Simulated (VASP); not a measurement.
# CuSi8O16 (a cell with a defect) in VASP: single point with PBE

Aim: the single point of CuSi8O16 (a cell with a defect) with PBE.

Program: VASP 6.6.1. These are calculated values, not measurements. Logs are shortened: lines on timing, memory, paths and dates and some standing lists are left out, and cuts for length are marked.

## (1) The cell of the first run

The cell holds a defect, 25 atoms: a = 8.726 Å, b = 8.726 Å, c = 7.186 Å, α = 65.69°, β = 65.69°, γ = 48.63°.

## (2) Single point, PBE

INCAR

```
ALGO     = Normal         # electronic algorithm
EDIFF    = 1E-6           # SCF threshold, eV
ENCUT    = 520            # plane-wave cutoff, eV
GGA      = PE             # functional
GGA_COMPAT= F            
ISIF     = 2              # what is computed and relaxed
ISMEAR   = -1             # smearing method
LASPH    = T              # aspherical terms in the spheres
LCHARG   = F              # write CHGCAR
LREAL    = F              # projectors in reciprocal space
LWAVE    = F              # write WAVECAR
NBANDS   = 88             # bands
NELECT   = 138.0        
NELM     = 120            # most SCF steps
PREC     = Accurate       # precision mode
SIGMA    = 0.01           # smearing width, eV
```

KPOINTS

```
Automatic mesh
0
Gamma
  1 1 1
  0.25 0.25 0.25
```

POSCAR

```
CuSi8O16
1.0
    0.0000000000      5.0813926900      7.0944098900
    5.0813926900      0.0000000000      7.0944098900
    5.0813926900      5.0813926900      0.0000000000
Si O Cu
8 16 1
Direct
    0.2609632765      0.2396887940      0.4661243992
    0.7568036109      0.7427525418      0.9637463512
    0.0874006748      0.6589817702      0.1327167355
    0.5934701597      0.1549075183      0.6324752415
    0.4209854464      0.8254521203      0.3812168727
    0.9186042873      0.3262607737      0.8887222786
    0.0075772175     -0.0120762527      0.2982428784
    0.5025167259      0.4854367627      0.8066745541
    0.0558806680      0.2654279447      0.6535581059
    0.5698311367      0.7552521536      0.1610629757
    0.5174370257      0.2975433729      0.7862213223
    1.0143221998      0.8029027985      0.2834495731
    0.3976662120      0.2662638503      0.5300526808
    0.8938102704      0.7684790790      1.0305570432
    0.1932883823      0.8884115927      0.4092960246
    0.6904006974      0.3904638310      0.9113141270
    0.0349722961      0.1249220457      0.0671839496
    0.5394292658      0.6142012866      0.5638914855
    0.4018361985      0.0132769745      0.4091688254
    0.9036621215      0.5165963858      0.9012452257
    0.2827165656      0.6392284730      0.9455817338
    0.7886070867      0.1457284116      0.4458389368
    0.1506373227      0.4266996319      0.2724102809
    0.6616834493      0.9236100669      0.7633801980
   -0.1510908219      0.3885317122      0.4751567032
```

Potentials or basis: VASP PAW PBE potentials, release 64 (Si, O, Cu).

Run with:

```sh
$ cat potpaw_PBE.64/Si/POTCAR potpaw_PBE.64/O/POTCAR potpaw_PBE.64/Cu/POTCAR > POTCAR
$ mpirun -np 1 vasp_std > vasp.out
```

OUTCAR:

```text
EDIFF = 1E-6
   ENCUT = 520
   GGA = PE
   ISIF = 2
   ISMEAR = -1
   LASPH = T
   LREAL = F
   NELECT = 138.0
   NELM = 120
   PREC = Accurate

 ion  position               nearest neighbor table
   1  0.261  0.240  0.466-  13 1.61  19 1.62  23 1.64   9 1.67  25 2.89   4 3.11   5 3.14   3 3.14

   2  0.757  0.743  0.964-  14 1.62  24 1.62  20 1.63  10 1.63   4 3.10   6 3.11   3 3.11   5 3.14

   3  0.087  0.659  0.133-  14 1.62  12 1.63  21 1.63  23 1.65   8 3.10   7 3.10   2 3.11   1 3.14

   4  0.593  0.155  0.632-  24 1.62  11 1.63  13 1.63  22 1.65   2 3.10   8 3.11   1 3.11   7 3.12

   5  0.421  0.825  0.381-  15 1.62  10 1.62  19 1.62  18 1.67   7 3.11   1 3.14   2 3.14
   6  0.919  0.326  0.889-  20 1.62  17 1.62  16 1.62   9 1.67   7 3.11   2 3.11   8 3.14
   7  0.008  0.988  0.298-  12 1.62  15 1.63  17 1.63  22 1.65   3 3.10   6 3.11   5 3.11   4 3.12

   8  0.503  0.485  0.807-  21 1.61  11 1.62  16 1.63  18 1.68  25 2.81   3 3.10   4 3.11   6 3.14

   9  0.056  0.265  0.654-   1 1.67   6 1.67  25 2.07
  10  0.570  0.755  0.161-   5 1.62   2 1.63
  11  0.517  0.298  0.786-   8 1.62   4 1.63
  12  0.014  0.803  0.283-   7 1.62   3 1.63
  13  0.398  0.266  0.530-   1 1.61   4 1.63
  14  0.894  0.768  0.031-   3 1.62   2 1.62
  15  0.193  0.888  0.409-   5 1.62   7 1.63
  16  0.690  0.390  0.911-   6 1.62   8 1.63
  17  0.035  0.125  0.067-   6 1.62   7 1.63
  18  0.539  0.614  0.564-   5 1.67   8 1.68  25 2.04
  19  0.402  0.013  0.409-   1 1.62   5 1.62
  20  0.904  0.517  0.901-   6 1.62   2 1.63
  21  0.283  0.639  0.946-   8 1.61   3 1.63
  22  0.789  0.146  0.446-   7 1.65   4 1.65
  23  0.151  0.427  0.272-   1 1.64   3 1.65
  24  0.662  0.924  0.763-   4 1.62   2 1.62
  25  0.849  0.389  0.475-  18 2.04   9 2.07   8 2.81   1 2.89

  LATTYP: Found a body centered tetragonal cell.
 ALAT       =     7.1861744579
 C/A-ratio  =     1.9744608015

  Lattice vectors:

 A1 = (  -5.0813926900,   0.0000000000,   7.0944098900)
 A2 = (   5.0813926900,   0.0000000000,   7.0944098900)
 A3 = (   0.0000000000,   5.0813926900,  -7.0944098900)

Analysis of symmetry for initial positions (statically):
=====================================================================
 Subroutine PRICEL returns:
 Original cell was already a primitive cell.

 Routine SETGRP: Setting up the symmetry group for a
 body centered tetragonal supercell.

 Subroutine GETGRP returns: Found  1 space group operations
 (whereof  1 operations were pure point group operations)
 out of a pool of 16 trial point group operations.

The static configuration has the point symmetry C_1 .

Analysis of symmetry for dynamics (positions and initial velocities):
=====================================================================
 Subroutine PRICEL returns:
 Original cell was already a primitive cell.

 Routine SETGRP: Setting up the symmetry group for a
 body centered tetragonal supercell.

 Subroutine GETGRP returns: Found  1 space group operations
 (whereof  1 operations were pure point group operations)
 out of a pool of 16 trial point group operations.

The dynamic configuration has the point symmetry C_1 .

 Subroutine INISYM returns: Found  1 space group operations
 (whereof  1 operations are pure point group operations),
 and found     1 'primitive' translations

----------------------------------------------------------------------------------------

                                     Primitive cell

  volume of cell :     366.3632

  direct lattice vectors                    reciprocal lattice vectors
     0.000000000  5.081392690  7.094409890    -0.098398221  0.098398221  0.070478025
     5.081392690  0.000000000  7.094409890     0.098398221 -0.098398221  0.070478025
     5.081392690  5.081392690  0.000000000     0.098398221  0.098398221 -0.070478025

  length of vectors
     8.726465685  8.726465685  7.186174458     0.155985806  0.155985806  0.155985806

  position of ions in fractional coordinates (direct lattice)
     0.260963277  0.239688794  0.466124399
     0.756803611  0.742752542  0.963746351
     0.087400675  0.658981770  0.132716735
     0.593470160  0.154907518  0.632475242
     0.420985446  0.825452120  0.381216873
     0.918604287  0.326260774  0.888722279
[... 17 lines left out ...]
     0.661683449  0.923610067  0.763380198
     0.848909178  0.388531712  0.475156703

  ion indices of the primitive-cell ions
   primitive index   ion index
                 1           1
                 2           2
                 3           3
                 4           4
                 5           5
                 6           6
[... 17 lines left out ...]
                24          24
                25          25

----------------------------------------------------------------------------------------

 KPOINTS: Automatic mesh

Automatic generation of k-mesh.
 Grid dimensions read from file:
 generate k-points for:    1    1    1

 Generating k-lattice:

  Cartesian coordinates                     Fractional coordinates (reciprocal lattice)
    -0.098398221  0.098398221  0.070478025     1.000000000  0.000000000  0.000000000
     0.098398221 -0.098398221  0.070478025     0.000000000  1.000000000  0.000000000
     0.098398221  0.098398221 -0.070478025    -0.000000000 -0.000000000  1.000000000

  Length of vectors
     0.155985806  0.155985806  0.155985806

  Shift w.r.t. Gamma in fractional coordinates (k-lattice)
     0.250000000  0.250000000  0.250000000

 Subroutine IBZKPT returns following result:
 ===========================================

 Found      4 irreducible k-points:

 Following reciprocal coordinates:
            Coordinates               Weight
  0.250000  0.250000  0.250000      2.000000
  0.250000 -0.000000  0.000000      2.000000
 -0.000000 -0.000000 -0.250000      2.000000
 -0.000000  0.250000  0.000000      2.000000
   k-points           NKPTS =      4   k-points in BZ     NKDIM =      4   number of bands    NBANDS=     88
   number of dos      NEDOS =    301   number of ions     NIONS =     25
   total plane-waves  NPLWV = 264600
   dimension x,y,z NGX =    70 NGY =   70 NGZ =   54
   dimension x,y,z NGXF=   140 NGYF=  140 NGZF=  108
   ions per type =               8  16   1
   NGX,Y,Z   is equivalent  to a cutoff of  13.34, 13.34, 12.49 a.u.
   NGXF,Y,Z  is equivalent  to a cutoff of  26.67, 26.67, 24.98 a.u.
 SYSTEM =  unknown system
   PREC   = accura    normal or accurate (medium, high low for compatibility)
   ISTART =      0    job   : 0-new  1-cont  2-samecut
   ICHARG =      2    charge: 1-file 2-atom 10-const
   ISPIN  =      1    spin polarized calculation?
   LNONCOLLINEAR =      F non collinear calculations
   LSORBIT =      F    spin-orbit coupling
   LASPH  =      T    aspherical Exc in radial PAW
   ENCUT  =  520.0 eV  38.22 Ry    6.18 a.u.  16.23 16.23 13.36*2*pi/ulx,y,z
   NELM   =    120;   NELMIN=  2; NELMDL= -5     # of ELM steps
   EDIFF  = 0.1E-05   stopping-criterion for ELM
   LREAL  =      F    real-space projection
   EDIFFG = 0.1E-04   stopping-criterion for IOM
   NSW    =      0    number of steps for IOM
   IBRION =     -1    ionic relax: 0-MD 1-quasi-New 2-CG
   NFREE  =      0    steps in history (QN), initial steepest desc. (CG)
   ISIF   =      2    stress and relaxation
   ISYM   =      2    0-nonsym 1-usesym 2-fastsym
   POTIM  = 0.5000    time-step for ionic-motion
   TEBEG  =    0.0;   TEEND  =   0.0 temperature during run
   PSTRESS=    0.0 pullay stress
   NELECT =     138.0000    total number of electrons
   NUPDOWN=      -1.0000    fix difference up-down
   EMIN   =  10.00;   EMAX   =-10.00  energy-range for DOS
   EFERMI =   0.00;   METHOD = LEGACY
   ISMEAR =    -1;   SIGMA  =   0.01  broadening in eV -4-tet -1-fermi 0-gaus
   EFERMI_NEDOS =   21; number of points for ismear=-14 and -15
   IALGO  =     38    algorithm
   IMIX   =      4    mixing-type and parameters
     AMIX     =   0.40;   BMIX     =  1.00
     AMIX_MAG =   1.60;   BMIX_MAG =  1.00
  volume/ion in A,a.u.               =      14.65        98.89
  Fermi-wavevector in a.u.,A,eV,Ry     =   1.182308  2.234238 19.018931  1.397852
  Thomas-Fermi vector in A             =   2.318565
   LORBIT       =      0    0 simple, 1 ext, 2 COOP (PROOUT), +10 PAW based schemes
   GGA     = PE    functional components
   LHFCALC =     F    Hartree Fock is set to
   AEXX    =    0.0000 exact exchange contribution
   IVDW    =     0    specifies the selected vdW correction
   LEPSILON=     F    determine dielectric tensor
   LRPA    =     F    only Hartree local field effects (RPA)
 non-spin polarized calculation
  energy-cutoff  :      520.00
  volume of cell :      366.36
 maximum number of plane-waves:      9873
 NGX is ok and might be reduce to    70

 number of electron     138.0000002 magnetization

 Free energy of the ion-electron system (eV)
  ---------------------------------------------------
  ext. energy  EPLUGINS =         0.00000000
  ---------------------------------------------------
  free energy    TOTEN  =      -194.21209013 eV

  energy without entropy =     -194.21209013  energy(sigma->0) =     -194.21209013

 E-fermi :   2.4669     XC(G=0):  -8.3856

 val. band max:        2.1604931138   @ k =   0.2500  -0.0000   0.0000
 cond. band min:       4.8114843191   @ k =  -0.0000   0.2500   0.0000
 fundamental gap:      2.6509912053
 Fermi energy:         2.4669001620

 k-point     1 :       0.2500    0.2500    0.2500
  band No.  band energies     occupation
      1     -19.2187      2.00000
      2     -18.7703      2.00000
      3     -18.5406      2.00000
      4     -18.4811      2.00000
      5     -18.3454      2.00000
      6     -18.1217      2.00000
[... 73 lines left out ...]
     80       9.3158      0.00000
     81       9.4409      0.00000

 k-point     2 :       0.2500   -0.0000    0.0000
  band No.  band energies     occupation
      1     -19.2130      2.00000
      2     -18.7732      2.00000
      3     -18.5894      2.00000
      4     -18.4905      2.00000
      5     -18.2342      2.00000
      6     -18.1325      2.00000
[... 73 lines left out ...]
     80       9.3645      0.00000
     81       9.4491      0.00000

 k-point     3 :      -0.0000   -0.0000   -0.2500
  band No.  band energies     occupation
      1     -19.2155      2.00000
      2     -18.7191      2.00000
      3     -18.6614      2.00000
      4     -18.5052      2.00000
      5     -18.1734      2.00000
      6     -18.1263      2.00000
[... 73 lines left out ...]
     80       9.3813      0.00000
     81       9.4857      0.00000

 k-point     4 :      -0.0000    0.2500    0.0000
  band No.  band energies     occupation
      1     -19.2148      2.00000
      2     -18.7689      2.00000
      3     -18.5949      2.00000
      4     -18.4786      2.00000
      5     -18.2398      2.00000
      6     -18.1471      2.00000
[... 73 lines left out ...]
     80       9.3001      0.00000
     81       9.4562      0.00000
 [bands above 81 left out]

------------------------ aborting loop because EDIFF is reached ----------------------------------------

  FORCE on cell =-STRESS in cart. coord.  units (eV):
  Direction    XX          YY          ZZ          XY          YZ          ZX
  --------------------------------------------------------------------------------------
  -------------------------------------------------------------------------------------
  Total       -9.5691211     -7.4646517     -7.9222397     -0.3461561      1.2272751     -0.0947553
  in kB      -41.8476276    -32.6443737    -34.6454948     -1.5138077      5.3671129     -0.4143832
  external PRESSURE =     -36.3791654 kB  Pullay stress =       0.0000000 kB

 VOLUME and BASIS-vectors are now :
 -----------------------------------------------------------------------------
  energy-cutoff  :      520.00
  volume of cell :      366.36
      direct lattice vectors                 reciprocal lattice vectors
     0.000000000  5.081392690  7.094409890    -0.098398221  0.098398221  0.070478025
     5.081392690  0.000000000  7.094409890     0.098398221 -0.098398221  0.070478025
     5.081392690  5.081392690  0.000000000     0.098398221  0.098398221 -0.070478025

 POSITION                                       TOTAL-FORCE (eV/Angst)
 -----------------------------------------------------------------------------------
      3.58651      3.69462      3.55183         0.011694      0.010734     -0.005737
      8.67139      8.74279     10.63847        -0.020957     -0.015253      0.002633
      4.02293      1.11850      5.29514         0.027115     -0.010194      0.004704
      4.00100      6.22951      5.30930         0.014751     -0.027885     -0.002881
      6.13156      4.07631      8.84274        -0.002887      0.025811     -0.005461
      6.17381      9.18374      8.83158        -0.043602      0.004887      0.008768
[... 17 lines left out ...]
      8.57226      7.24131     11.24672         0.010638      0.013155     -0.002247
      4.38874      6.72810      8.77891        -0.001375     -0.032645      0.001202
 -----------------------------------------------------------------------------------
    total drift:                                0.000260     -0.000701      0.001024

  FREE ENERGIE OF THE ION-ELECTRON SYSTEM (eV)
  ---------------------------------------------------
  free  energy   TOTEN  =      -194.2120901316 eV

  energy  without entropy=     -194.2120901316  energy(sigma->0) =     -194.21209013
```

Wall time 5.3 min (1 thread of Intel Xeon 8481C, shared host); peak memory 0.61 GiB.

Results:

| Quantity | Value |
| --- | --- |
| Free energy | -194.2121 eV |
| Largest force | 0.053 eV/Å |

Forces on the atoms (eV/Å):
```
Si   0.012  0.011 -0.006
Si  -0.021 -0.015  0.003
Si   0.027 -0.010  0.005
Si   0.015 -0.028 -0.003
Si  -0.003  0.026 -0.005
Si  -0.044  0.005  0.009
Si   0.005  0.012 -0.012
Si   0.023  0.019  0.002
O    0.013  0.046  0.022
O   -0.006  0.004  0.010
O   -0.014  0.001  0.013
O   -0.011  0.002  0.014
O    0.004 -0.012 -0.017
O   -0.004 -0.008 -0.017
O    0.002 -0.005  0.010
O    0.002 -0.009  0.009
O    0.001  0.005 -0.022
O    0.011 -0.016 -0.009
O   -0.010 -0.003 -0.006
O    0.012 -0.007  0.013
O   -0.016  0.003 -0.009
O   -0.020  0.009 -0.002
O    0.011 -0.010  0.003
O    0.011  0.013 -0.002
Cu  -0.001 -0.033  0.001
```

Levels at points of the mesh, in eV from the Fermi level:
```
           k point  band 67  band 68  band 69  band 70  band 71  band 72
(0.25, 0.25, 0.25)    -0.66    -0.44    -0.32     2.35     4.40     5.39
```

Caveat: the cell carries a net charge on a neutralising background, which shifts energy and pressure; the cell is charged against a uniform background, so pressure and absolute levels hang on convention.
